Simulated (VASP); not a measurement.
# YbB2 (P6/mmm) in VASP: notebook, part 2 of 2

VASP 6.6.1. Earlier steps stand in the parts before.

**4. Relaxation of shape and atoms at fixed volume, LDA (11.85 Å³/atom)**

This run uses another cell than the first one, of 11.85 Å³/atom.

INCAR

```
SYSTEM = YbB2
ALGO     = Normal         ! electronic algorithm
EDIFF    = 1E-7           ! SCF threshold, eV
EDIFFG   = -0.01          ! ionic threshold
ENCUT    = 600            ! plane-wave cutoff, eV
GGA      = CA             ! functional
IBRION   = 2              ! ionic algorithm
ISIF     = 4              ! what is computed and relaxed
ISMEAR   = 0              ! smearing method
LASPH    = .TRUE.         ! aspherical terms in the spheres
LCHARG   = .FALSE.        ! write CHGCAR
LREAL    = .FALSE.        ! projectors in reciprocal space
LWAVE    = .FALSE.        ! write WAVECAR
NELM     = 60             ! most SCF steps
NSW      = 50             ! ionic steps
PREC     = Accurate       ! precision mode
SIGMA    = 0.1            ! smearing width, eV
```

KPOINTS

```
k-points
0
G
  15 15 12
  0 0 0
```

POSCAR

```
YbB2
1.0
    3.2548832220      0.0000000000      0.0000000000
   -1.6274416110      2.8188115566      0.0000000000
    0.0000000000      0.0000000000      3.8747413881
Yb B
1 2
Direct
    0.0000000000      0.0000000000      0.0000000000
    0.3333333333      0.6666666667      0.5000000000
    0.6666666667      0.3333333333      0.5000000000
```

Potentials or basis: VASP PAW PBE potentials, release 64 (Yb, B).

On the command line:

```console
$ cat potpaw_PBE.64/Yb/POTCAR potpaw_PBE.64/B/POTCAR > POTCAR
$ mpirun -np 1 vasp_std > vasp.out
```

OUTCAR:

```text
SYSTEM = YbB2
   EDIFF = 1E-7
   EDIFFG = -0.01
   ENCUT = 600
   GGA = CA
   IBRION = 2
   ISIF = 4
   ISMEAR = 0
   LASPH = .TRUE.
   LREAL = .FALSE.
   NELM = 60
   NSW = 50
   PREC = Accurate

 ion  position               nearest neighbor table
   1  0.000  0.000  0.000-   2 2.70   3 2.70   2 2.70   3 2.70   2 2.70   2 2.70   3 2.70   3 2.70
                             3 2.70   3 2.70   2 2.70   2 2.70
   2  0.333  0.667  0.500-   3 1.88   3 1.88   3 1.88   1 2.70   1 2.70   1 2.70   1 2.70   1 2.70
                             1 2.70
   3  0.667  0.333  0.500-   2 1.88   2 1.88   2 1.88   1 2.70   1 2.70   1 2.70   1 2.70   1 2.70
                             1 2.70

  LATTYP: Found a hexagonal cell.
 ALAT       =     3.2548832220
 C/A-ratio  =     1.1904394486

  Lattice vectors:

 A1 = (   3.2548832220,   0.0000000000,   0.0000000000)
 A2 = (  -1.6274416110,   2.8188115566,   0.0000000000)
 A3 = (   0.0000000000,   0.0000000000,   3.8747413881)

Analysis of symmetry for initial positions (statically):
=====================================================================
 Subroutine PRICEL returns:
 Original cell was already a primitive cell.

 Routine SETGRP: Setting up the symmetry group for a
 hexagonal supercell.

 Subroutine GETGRP returns: Found 24 space group operations
 (whereof 24 operations were pure point group operations)
 out of a pool of 24 trial point group operations.

The static configuration has the point symmetry D_6h.

Analysis of symmetry for dynamics (positions and initial velocities):
=====================================================================
 Subroutine PRICEL returns:
 Original cell was already a primitive cell.

 Routine SETGRP: Setting up the symmetry group for a
 hexagonal supercell.

 Subroutine GETGRP returns: Found 24 space group operations
 (whereof 24 operations were pure point group operations)
 out of a pool of 24 trial point group operations.

The dynamic configuration has the point symmetry D_6h.

 Subroutine INISYM returns: Found 24 space group operations
 (whereof 24 operations are pure point group operations),
 and found     1 'primitive' translations

----------------------------------------------------------------------------------------

                                     Primitive cell

  volume of cell :      35.5504

  direct lattice vectors                    reciprocal lattice vectors
     3.254883222  0.000000000  0.000000000     0.307230684  0.177379718  0.000000000
    -1.627441611  2.818811557  0.000000000     0.000000000  0.354759437  0.000000000
     0.000000000  0.000000000  3.874741388     0.000000000  0.000000000  0.258081740

  length of vectors
     3.254883222  3.254883222  3.874741388     0.354759437  0.354759437  0.258081740

  position of ions in fractional coordinates (direct lattice)
     0.000000000  0.000000000  0.000000000
[... 111 lines left out ...]
 conjugate gradient relaxation of ions
 non-spin polarized calculation
 Gauss-broadening in eV      SIGMA  =   0.10
  energy-cutoff  :      600.00
  volume of cell :       35.55
 maximum number of plane-waves:      1210
 NGX is ok and might be reduce to    28

--------------------------------------- Ionic step        1  -------------------------------------------

 number of electron      29.9999997 magnetization

 Free energy of the ion-electron system (eV)
  ---------------------------------------------------
  ext. energy  EPLUGINS =         0.00000000
  ---------------------------------------------------
  free energy    TOTEN  =       -20.27309932 eV

  energy without entropy =      -20.25610470  energy(sigma->0) =      -20.26460201

------------------------ aborting loop because EDIFF is reached ----------------------------------------

  FORCE on cell =-STRESS in cart. coord.  units (eV):
  Direction    XX          YY          ZZ          XY          YZ          ZX
  --------------------------------------------------------------------------------------
  -------------------------------------------------------------------------------------
  Total       -2.3436431     -2.3436431     -2.2370908      0.0000000     -0.0000000      0.0000000
  in kB     -105.6228478   -105.6228478   -100.8207731      0.0000000     -0.0000000      0.0000000
  external PRESSURE =    -104.0221562 kB  Pullay stress =       0.0000000 kB

 VOLUME and BASIS-vectors are now :
 -----------------------------------------------------------------------------
  energy-cutoff  :      600.00
  volume of cell :       35.55
      direct lattice vectors                 reciprocal lattice vectors
     3.254883222  0.000000000  0.000000000     0.307230684  0.177379718  0.000000000
    -1.627441611  2.818811557  0.000000000     0.000000000  0.354759437  0.000000000
     0.000000000  0.000000000  3.874741388     0.000000000  0.000000000  0.258081740

 POSITION                                       TOTAL-FORCE (eV/Angst)
 -----------------------------------------------------------------------------------
      0.00000      0.00000      0.00000        -0.000000      0.000000      0.000000
     -0.00000      1.87921      1.93737         0.000000     -0.000000      0.000000
      1.62744      0.93960      1.93737        -0.000000      0.000000      0.000000
 -----------------------------------------------------------------------------------
    total drift:                               -0.000000      0.000000      0.000000

  FREE ENERGIE OF THE ION-ELECTRON SYSTEM (eV)
  ---------------------------------------------------
  free  energy   TOTEN  =       -20.2730993208 eV

  energy  without entropy=      -20.2561047044  energy(sigma->0) =      -20.26460201

--------------------------------------- Ionic step        2  -------------------------------------------

 number of electron      29.9999996 magnetization

 Free energy of the ion-electron system (eV)
  ---------------------------------------------------
  ext. energy  EPLUGINS =         0.00000000
  ---------------------------------------------------
  free energy    TOTEN  =       -20.27315878 eV

  energy without entropy =      -20.25621320  energy(sigma->0) =      -20.26468599

 E-fermi :   3.5769     XC(G=0): -12.3582

 val. band max:        3.5688254465   @ k =   0.0667   0.0667   0.0000
 cond. band min:       3.5817690683   @ k =   0.2000   0.0000   0.1667
 fundamental gap:      0.0129436218
 Fermi energy:         3.5768715258

 k-point     1 :       0.0000    0.0000    0.0000
  band No.  band energies     occupation
      1     -47.0182      2.00000
      2     -19.4237      2.00000
      3     -19.0649      2.00000
      4     -19.0649      2.00000
      5      -7.2208      2.00000
      6       1.9995      2.00000
[... 505 lines left out ...]
      6      -2.7739      2.00000
[... 11 lines left out ...]
     18       8.8820      0.00000
     19      10.9706      0.00000

 [... further k-points ...]

------------------------ aborting loop because EDIFF is reached ----------------------------------------

  FORCE on cell =-STRESS in cart. coord.  units (eV):
  Direction    XX          YY          ZZ          XY          YZ          ZX
  --------------------------------------------------------------------------------------
  -------------------------------------------------------------------------------------
  Total       -2.5021243     -2.5021243     -2.4830342      0.0000000     -0.0000000      0.0000000
  in kB     -112.7652484   -112.7652484   -111.9049007      0.0000000     -0.0000000      0.0000000
  external PRESSURE =    -112.4784659 kB  Pullay stress =       0.0000000 kB

 VOLUME and BASIS-vectors are now :
 -----------------------------------------------------------------------------
  energy-cutoff  :      600.00
  volume of cell :       35.55
      direct lattice vectors                 reciprocal lattice vectors
     3.253025252  0.000000000  0.000000000     0.307406160  0.177481029  0.000000000
    -1.626512626  2.817202507  0.000000000     0.000000000  0.354962058  0.000000000
     0.000000000 -0.000000000  3.879168780     0.000000000  0.000000000  0.257787185

 POSITION                                       TOTAL-FORCE (eV/Angst)
 -----------------------------------------------------------------------------------
      3.25303      0.00000      0.00000         0.000000      0.000000      0.000000
     -0.00000      1.87814      1.93958         0.000000      0.000000      0.000000
      1.62651      0.93907      1.93958        -0.000000     -0.000000      0.000000
 -----------------------------------------------------------------------------------
    total drift:                                0.000000      0.000000     -0.000000

  FREE ENERGIE OF THE ION-ELECTRON SYSTEM (eV)
  ---------------------------------------------------
  free  energy   TOTEN  =       -20.2731587770 eV

  energy  without entropy=      -20.2562132013  energy(sigma->0) =      -20.26468599

 reached required accuracy - stopping structural energy minimisation
```

It took 6.4 min on 1 thread of AMD EPYC 9R45 (Zen 5), shared host; peak memory 0.29 GiB.

What came out:

```yaml
Free_energy: -20.2732 eV
Energy_gained_by_relaxing: 0.0 meV/atom
Ionic_steps: 2
Pressure_after_relaxing: -11.2 GPa
Band_gap_on_the_k_mesh: zero (bands 15 and 16 overlap by 1.27 eV)
```

Stress tensor (GPa, compression positive):
```
-11.28   0.00   0.00
  0.00 -11.28   0.00
  0.00   0.00 -11.19
```

Final structure:
```
Yb B
1.0
     3.25303    0.00000    0.00000
    -1.62651    2.81720    0.00000
     0.00000    0.00000    3.87917
Yb B
1 2
Direct
  0.00000 0.00000 0.00000
  0.33333 0.66667 0.50000
  0.66667 0.33333 0.50000
```

Levels at points of the mesh, in eV from the Fermi level:
```
           k point  band 11  band 12  band 13  band 14  band 15  band 16  band 17  band 18  band 19
(0.00, 0.00, 0.00)    -0.37    -0.37    -0.32    -0.30    -0.30     0.04     6.25     6.25     6.47
(0.00, 0.00, 0.50)    -0.32    -0.30    -0.30     0.99     0.99     3.60     3.60     3.76     3.99
```

Caveat: the PAW data sets were made with another functional, which shifts forces and pressure a little; spin-orbit coupling is left out, which moves the levels of the heavy elements.

**5. The runs side by side**

```tsv
task	cell	gap on the mesh (eV)	pressure (GPa)
relaxation of cell and atoms	relaxed from a = 3.250, b = 3.250, c = 3.732 Å, angles 90.0, 90.0, 120.0°, 3 atoms	none	0.0
relaxation of shape and atoms at fixed volume	relaxed from a = 3.227, b = 3.227, c = 3.834 Å, angles 90.0, 90.0, 120.0°, 3 atoms	none	-7.7
relaxation of shape and atoms at fixed volume	relaxed from a = 3.255, b = 3.255, c = 3.875 Å, angles 90.0, 90.0, 120.0°, 3 atoms	none	-11.2
```

Alike in all rows: level LDA; potentials or basis VASP PAW PBE potentials, release 64 (Yb, B); no spin polarisation; k mesh 15 × 15 × 12; cutoff (eV) 600; smearing gaussian 0.1 eV.

Caveats: the PAW data sets were made with another functional, which shifts forces and pressure a little; spin-orbit coupling is left out, which moves the levels of the heavy elements.

Total energies depend on the potentials used, so only differences within one code and one set of settings carry meaning.
